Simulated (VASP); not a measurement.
Runs of VASP 6.6.1 on PbS. The structure is that of space group Fm-3m (No. 225), or close to it. The cells are those of the table. 

| cell | gap on the mesh (eV) | pressure (GPa) |
| --- | --- | --- |
| a = 3.897 Å, angles 60.0°, 2 atoms | 0.46 | 20.2 |
| a = 4.183 Å, angles 60.0°, 2 atoms | (b) | 0.5 |
| a = 4.037 Å, angles 60.0°, 2 atoms | 0.13 | 8.3 |
| a = 4.225 Å, angles 60.0°, 2 atoms | (a) | -1.2 |

Alike in all rows: task single point; level PBE+D3(BJ); potentials or basis VASP PAW PBE potentials, release 64 (Pb_d, S); no spin polarisation; k mesh 12 × 12 × 12; cutoff (eV) 500; smearing gaussian 0.03 eV.

**Question.** Fill in the values left out.

**Answer.** (a) 0.44; (b) 0.33.

Caveats: spin-orbit coupling is left out, which moves the levels of the heavy elements; the cell stands under pressure (at least some runs).

A k mesh can miss the band edges, and the runs leave out spin-orbit coupling on Pb.

Run times: 4 timed runs behind this (PBE+D3(BJ) single point; inputs of 2 atoms) took 18 to 37 s of wall time each, on one MPI rank of Intel Xeon 8481C. Launch command: `mpirun -np 1 vasp_std > vasp.out`. The hosts were shared with other jobs, which can slow a run.
